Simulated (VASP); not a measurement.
# BaSrI4 (P4/mmm) in VASP: single point with LDA

Aim: the single point of BaSrI4 with LDA.

Everything below comes from runs of VASP 6.6.1. Logs are shortened: lines on timing, memory, paths and dates and some standing lists are left out, and cuts for length are marked.

## 1. The cell of the first run

It takes space group P4/mmm (No. 123, tetragonal). The conventional cell has a = 5.807 Å, b = 5.807 Å, c = 8.251 Å, α = 90.00°, β = 90.00°, γ = 90.00°. Within 4.7 Å of Ba (site symmetry 4/mmm) lie 8 I at 3.60 Å. Sr (site symmetry 4/mmm) has 8 I at 3.52 Å within 4.6 Å. Within 4.6 Å of I (site symmetry 2mm) lie 2 Sr at 3.52 Å and 2 Ba at 3.60 Å and 6 I at 4.00 to 4.26 Å.

## 2. Single point, LDA

Input file INCAR:

```
PREC = Accurate ; ENCUT = 520
EDIFF = 1E-7 ; ISMEAR = 0
SIGMA = 0.01 ; LREAL = F
LASPH = T ; NELM = 60
ALGO = Normal ; ISIF = 2
LWAVE = F ; LCHARG = F
GGA = CA ; NBANDS = 33
```

Input file KPOINTS:

```
regular mesh
0
Gamma
  3 3 2
```

Input file POSCAR:

```
BaSrI4
1.0
    5.8071000000      0.0000000000      0.0000000000
    0.0000000000      5.8071000000      0.0000000000
    0.0000000000      0.0000000000      8.2510000000
Ba Sr I
1 1 4
Direct
    0.5000000000      0.5000000000      0.0000000000
    0.0000000000      0.0000000000      0.5000000000
    0.0000000000      0.5000000000      0.2579000000
    0.5000000000      0.0000000000      0.2579000000
    0.0000000000      0.5000000000      0.7421000000
    0.5000000000      0.0000000000      0.7421000000
```

Potentials or basis: VASP PAW LDA potentials, release 64 (Ba_sv, Sr_sv, I).

Started as:

```console
$ cat potpaw_LDA.64/Ba_sv/POTCAR potpaw_LDA.64/Sr_sv/POTCAR potpaw_LDA.64/I/POTCAR > POTCAR
$ mpirun -np 1 vasp_std > vasp.out
```

OUTCAR:

```text
PREC = Accurate
   ENCUT = 520
   EDIFF = 1E-7
   ISMEAR = 0
   LREAL = F
   LASPH = T
   NELM = 60
   ISIF = 2
   GGA = CA

 ion  position               nearest neighbor table
   1  0.500  0.500  0.000-   3 3.60   4 3.60   5 3.60   6 3.60   4 3.60   6 3.60   3 3.60   5 3.60

   2  0.000  0.000  0.500-   3 3.52   4 3.52   5 3.52   6 3.52   3 3.52   5 3.52   4 3.52   6 3.52

   3  0.000  0.500  0.258-   2 3.52   2 3.52   1 3.60   1 3.60
   4  0.500  0.000  0.258-   2 3.52   2 3.52   1 3.60   1 3.60
   5  0.000  0.500  0.742-   2 3.52   2 3.52   1 3.60   1 3.60
   6  0.500  0.000  0.742-   2 3.52   2 3.52   1 3.60   1 3.60

  LATTYP: Found a simple tetragonal cell.
 ALAT       =     5.8071000000
 C/A-ratio  =     1.4208468943

  Lattice vectors:

 A1 = (   5.8071000000,   0.0000000000,   0.0000000000)
 A2 = (   0.0000000000,   5.8071000000,   0.0000000000)
 A3 = (   0.0000000000,   0.0000000000,   8.2510000000)

Analysis of symmetry for initial positions (statically):
=====================================================================
 Subroutine PRICEL returns:
 Original cell was already a primitive cell.

 Routine SETGRP: Setting up the symmetry group for a
 simple tetragonal supercell.

 Subroutine GETGRP returns: Found 16 space group operations
 (whereof 16 operations were pure point group operations)
 out of a pool of 16 trial point group operations.

The static configuration has the point symmetry D_4h.

Analysis of symmetry for dynamics (positions and initial velocities):
=====================================================================
 Subroutine PRICEL returns:
 Original cell was already a primitive cell.

 Routine SETGRP: Setting up the symmetry group for a
 simple tetragonal supercell.

 Subroutine GETGRP returns: Found 16 space group operations
 (whereof 16 operations were pure point group operations)
 out of a pool of 16 trial point group operations.

The dynamic configuration has the point symmetry D_4h.

 Subroutine INISYM returns: Found 16 space group operations
 (whereof 16 operations are pure point group operations),
 and found     1 'primitive' translations

----------------------------------------------------------------------------------------

                                     Primitive cell

  volume of cell :     278.2436

  direct lattice vectors                    reciprocal lattice vectors
     5.807100000  0.000000000  0.000000000     0.172202993  0.000000000  0.000000000
     0.000000000  5.807100000  0.000000000     0.000000000  0.172202993  0.000000000
     0.000000000  0.000000000  8.251000000     0.000000000  0.000000000  0.121197431

  length of vectors
     5.807100000  5.807100000  8.251000000     0.172202993  0.172202993  0.121197431

  position of ions in fractional coordinates (direct lattice)
     0.500000000  0.500000000  0.000000000
     0.000000000  0.000000000  0.500000000
     0.000000000  0.500000000  0.257900000
     0.500000000  0.000000000  0.257900000
     0.000000000  0.500000000  0.742100000
     0.500000000  0.000000000  0.742100000

  ion indices of the primitive-cell ions
   primitive index   ion index
                 1           1
                 2           2
                 3           3
                 4           4
                 5           5
                 6           6

----------------------------------------------------------------------------------------

 KPOINTS: regular mesh

Automatic generation of k-mesh.
 Grid dimensions read from file:
 generate k-points for:    3    3    2

 Generating k-lattice:

  Cartesian coordinates                     Fractional coordinates (reciprocal lattice)
     0.057400998  0.000000000  0.000000000     0.333333333  0.000000000  0.000000000
     0.000000000  0.057400998  0.000000000     0.000000000  0.333333333  0.000000000
     0.000000000  0.000000000  0.060598715     0.000000000  0.000000000  0.500000000

  Length of vectors
     0.057400998  0.057400998  0.060598715

  Shift w.r.t. Gamma in fractional coordinates (k-lattice)
     0.000000000  0.000000000  0.000000000

 Subroutine IBZKPT returns following result:
 ===========================================

 Found      6 irreducible k-points:

 Following reciprocal coordinates:
            Coordinates               Weight
  0.000000  0.000000  0.000000      1.000000
  0.333333  0.000000  0.000000      4.000000
  0.333333  0.333333  0.000000      4.000000
  0.000000  0.000000  0.500000      1.000000
  0.333333  0.000000  0.500000      4.000000
  0.333333  0.333333  0.500000      4.000000
   k-points           NKPTS =      6   k-points in BZ     NKDIM =      6   number of bands    NBANDS=     33
   number of dos      NEDOS =    301   number of ions     NIONS =      6
   total plane-waves  NPLWV = 147456
   dimension x,y,z NGX =    48 NGY =   48 NGZ =   64
   dimension x,y,z NGXF=    96 NGYF=   96 NGZF=  128
   ions per type =               1   1   4
   NGX,Y,Z   is equivalent  to a cutoff of  13.74, 13.74, 12.90 a.u.
   NGXF,Y,Z  is equivalent  to a cutoff of  27.48, 27.48, 25.79 a.u.
 SYSTEM =  unknown system
   PREC   = accura    normal or accurate (medium, high low for compatibility)
   ISTART =      0    job   : 0-new  1-cont  2-samecut
   ICHARG =      2    charge: 1-file 2-atom 10-const
   ISPIN  =      1    spin polarized calculation?
   LNONCOLLINEAR =      F non collinear calculations
   LSORBIT =      F    spin-orbit coupling
   LASPH  =      T    aspherical Exc in radial PAW
   ENCUT  =  520.0 eV  38.22 Ry    6.18 a.u.  10.80 10.80 15.34*2*pi/ulx,y,z
   NELM   =     60;   NELMIN=  2; NELMDL= -5     # of ELM steps
   EDIFF  = 0.1E-06   stopping-criterion for ELM
   LREAL  =      F    real-space projection
   EDIFFG = 0.1E-05   stopping-criterion for IOM
   NSW    =      0    number of steps for IOM
   IBRION =     -1    ionic relax: 0-MD 1-quasi-New 2-CG
   NFREE  =      0    steps in history (QN), initial steepest desc. (CG)
   ISIF   =      2    stress and relaxation
   ISYM   =      2    0-nonsym 1-usesym 2-fastsym
   POTIM  = 0.5000    time-step for ionic-motion
   TEBEG  =    0.0;   TEEND  =   0.0 temperature during run
   PSTRESS=    0.0 pullay stress
   NELECT =      48.0000    total number of electrons
   NUPDOWN=      -1.0000    fix difference up-down
   EMIN   =  10.00;   EMAX   =-10.00  energy-range for DOS
   EFERMI =   0.00;   METHOD = LEGACY
   ISMEAR =     0;   SIGMA  =   0.01  broadening in eV -4-tet -1-fermi 0-gaus
   EFERMI_NEDOS =   21; number of points for ismear=-14 and -15
   IALGO  =     38    algorithm
   IMIX   =      4    mixing-type and parameters
     AMIX     =   0.40;   BMIX     =  1.00
     AMIX_MAG =   1.60;   BMIX_MAG =  1.00
  volume/ion in A,a.u.               =      46.37       312.95
  Fermi-wavevector in a.u.,A,eV,Ry     =   0.911339  1.722182 11.300178  0.830540
  Thomas-Fermi vector in A             =   2.035607
   LORBIT       =      0    0 simple, 1 ext, 2 COOP (PROOUT), +10 PAW based schemes
   GGA     = CA    functional components
   LHFCALC =     F    Hartree Fock is set to
   AEXX    =    0.0000 exact exchange contribution
   IVDW    =     0    specifies the selected vdW correction
   LEPSILON=     F    determine dielectric tensor
   LRPA    =     F    only Hartree local field effects (RPA)
 non-spin polarized calculation
 Gauss-broadening in eV      SIGMA  =   0.01
  energy-cutoff  :      520.00
  volume of cell :      278.24
 maximum number of plane-waves:      7502
 NGX is ok and might be reduce to    48

 number of electron      48.0000002 magnetization

 Free energy of the ion-electron system (eV)
  ---------------------------------------------------
  ext. energy  EPLUGINS =         0.00000000
  ---------------------------------------------------
  free energy    TOTEN  =       -22.37530138 eV

  energy without entropy =      -22.37530138  energy(sigma->0) =      -22.37530138

 E-fermi :   1.3089     XC(G=0):  -7.9644

 val. band max:        1.1745099703   @ k =   0.0000   0.0000   0.0000
 cond. band min:       4.1110951212   @ k =   0.0000   0.0000   0.0000
 fundamental gap:      2.9365851509
 Fermi energy:         1.3088967376

 k-point     1 :       0.0000    0.0000    0.0000
  band No.  band energies     occupation
      1     -33.5905      2.00000
      2     -25.7540      2.00000
      3     -15.6588      2.00000
      4     -15.6419      2.00000
      5     -15.6419      2.00000
      6     -11.1874      2.00000
[... 25 lines left out ...]
     32       6.3845      0.00000
     33       6.5346      0.00000

 k-point     2 :       0.3333    0.0000    0.0000
  band No.  band energies     occupation
      1     -33.5905      2.00000
      2     -25.7535      2.00000
      3     -15.6555      2.00000
      4     -15.6527      2.00000
      5     -15.6416      2.00000
      6     -11.1552      2.00000
[... 25 lines left out ...]
     32       6.1149      0.00000
     33       6.3910      0.00000

 k-point     3 :       0.3333    0.3333    0.0000
  band No.  band energies     occupation
      1     -33.5904      2.00000
      2     -25.7530      2.00000
      3     -15.6525      2.00000
      4     -15.6525      2.00000
      5     -15.6522      2.00000
      6     -11.1529      2.00000
[... 25 lines left out ...]
     32       6.3342      0.00000
     33       6.3638      0.00000

 k-point     4 :       0.0000    0.0000    0.5000
  band No.  band energies     occupation
      1     -33.5905      2.00000
      2     -25.7540      2.00000
      3     -15.6588      2.00000
      4     -15.6419      2.00000
      5     -15.6419      2.00000
      6     -11.2228      2.00000
[... 25 lines left out ...]
     32       6.1462      0.00000
     33       6.5177      0.00000

 k-point     5 :       0.3333    0.0000    0.5000
  band No.  band energies     occupation
      1     -33.5905      2.00000
      2     -25.7535      2.00000
      3     -15.6555      2.00000
      4     -15.6527      2.00000
      5     -15.6416      2.00000
      6     -11.1357      2.00000
[... 25 lines left out ...]
     32       6.7898      0.00000
     33       6.8062      0.00000

 k-point     6 :       0.3333    0.3333    0.5000
  band No.  band energies     occupation
      1     -33.5904      2.00000
      2     -25.7530      2.00000
      3     -15.6525      2.00000
      4     -15.6524      2.00000
      5     -15.6523      2.00000
      6     -11.1395      2.00000
[... 25 lines left out ...]
     32       6.1722      0.00000
     33       6.4351      0.00000

------------------------ aborting loop because EDIFF is reached ----------------------------------------

  FORCE on cell =-STRESS in cart. coord.  units (eV):
  Direction    XX          YY          ZZ          XY          YZ          ZX
  --------------------------------------------------------------------------------------
  -------------------------------------------------------------------------------------
  Total       -3.8529680     -3.8529680     -3.6670733      0.0000000      0.0000000      0.0000000
  in kB      -22.1860908    -22.1860908    -21.1156756      0.0000000      0.0000000      0.0000000
  external PRESSURE =     -21.8292858 kB  Pullay stress =       0.0000000 kB

 VOLUME and BASIS-vectors are now :
 -----------------------------------------------------------------------------
  energy-cutoff  :      520.00
  volume of cell :      278.24
      direct lattice vectors                 reciprocal lattice vectors
     5.807100000  0.000000000  0.000000000     0.172202993  0.000000000  0.000000000
     0.000000000  5.807100000  0.000000000     0.000000000  0.172202993  0.000000000
     0.000000000  0.000000000  8.251000000     0.000000000  0.000000000  0.121197431

 POSITION                                       TOTAL-FORCE (eV/Angst)
 -----------------------------------------------------------------------------------
      2.90355      2.90355      0.00000         0.000000      0.000000     -0.000000
      0.00000      0.00000      4.12550         0.000000      0.000000     -0.000000
      0.00000      2.90355      2.12793        -0.000000     -0.000000      0.010364
      2.90355      0.00000      2.12793         0.000000      0.000000      0.010364
      0.00000      2.90355      6.12307        -0.000000      0.000000     -0.010364
      2.90355      0.00000      6.12307         0.000000     -0.000000     -0.010364
 -----------------------------------------------------------------------------------
    total drift:                               -0.000000     -0.000000     -0.000000

  FREE ENERGIE OF THE ION-ELECTRON SYSTEM (eV)
  ---------------------------------------------------
  free  energy   TOTEN  =       -22.3753013807 eV

  energy  without entropy=      -22.3753013807  energy(sigma->0) =      -22.37530138
```

It took 62 s on 1 thread of AMD EPYC 7R13 (Zen 3), shared host; peak memory 0.28 GiB.

What came out:

```yaml
Free_energy: -22.3753 eV
Pressure: -2.2 GPa
Largest_force: 0.010 eV/Å
Band_gap_on_the_k_mesh: 2.94 eV
```

Forces in eV/Å, atoms in the order of the input:
```
Ba   0.000  0.000  0.000
Sr   0.000  0.000  0.000
I    0.000  0.000  0.010
I    0.000  0.000  0.010
I    0.000  0.000 -0.010
I    0.000  0.000 -0.010
```

Levels at points of the mesh, in eV from the valence-band top:
```tsv
k point	band 21	band 22	band 23	band 24	band 25	band 26	band 27	band 28
(0.00, 0.00, 0.00)	-0.42	-0.41	-0.41	0.00	2.94	3.45	3.68	3.70
(0.00, 0.00, 0.50)	-0.47	-0.47	-0.33	-0.33	3.42	3.58	3.99	4.16
```

Caveat: spin-orbit coupling is left out, which moves the levels of the heavy elements. A k mesh can miss the band edges.
